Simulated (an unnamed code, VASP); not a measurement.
K: VASP beside the unnamed code

The input INCAR:

```
SYSTEM = K
  PREC = Accurate
  ENCUT = 520
  EDIFF = 1E-7
  ISMEAR = -1
  SIGMA = 0.1
  LREAL = .False.
  LASPH = .True.
  NELM = 100
  ALGO = Normal
  ISIF = 2
  LWAVE = .False.
  LCHARG = .False.
  GGA = CA
  NBANDS = 10
```

Contents of KPOINTS:

```
regular mesh
0
Gamma
  15 15 15
  0 0 0
```

File POSCAR:

```
K
1.0
   -2.6213713460      2.6213713460      2.6213713460
    2.6213713460     -2.6213713460      2.6213713460
    2.6213713460      2.6213713460     -2.6213713460
K
1
Direct
    0.0000000000      0.0000000000      0.0000000000
```

Input for the unnamed code:

```yaml
crystal:
  lattice:
    - [-2.621371346, 2.621371346, 2.621371346]
    - [2.621371346, -2.621371346, 2.621371346]
    - [2.621371346, 2.621371346, -2.621371346]
  atoms:
    - { symbol: K, position: [0.0, 0.0, 0.0] }
hamiltonian:
  xc: lda
  pseudopotentials:
    kind: paw
    paw:
      K: "pseudopotentials/K.paw"
basis:
  ecutwfc: 420
  fft_grid_basis: typed
kpoints:
  mp_grid: { grid: [15, 15, 15], shift: [0, 0, 0] }
magnetization:
  spin_polarized: false
scf:
  occupations: { method: fermi_dirac, width: 0.1 }
output:
  stress: true
```

Alike in both runs: task single point; functional LDA; k mesh 15 × 15 × 15; occupations fermi-dirac, width 0.1 eV; no spin polarisation.

|  | VASP | unnamed code |
| --- | --- | --- |
| version | VASP 6.6.1 | unnamed code |
| potentials or method | VASP PAW LDA potentials, release 64 (K_sv), cutoff 520 eV | plane waves (420 eV) with PAW, scalar-relativistic |
| valence electrons in the cell | 9 | 9 |

|  | VASP | unnamed code | unnamed code less VASP |
| --- | --- | --- | --- |
| pressure (GPa) | -0.4 | -0.4 | +0.02 |

LDA's correlation is that of Perdew and Zunger in VASP and of Perdew and Wang (1992) in the unnamed code.
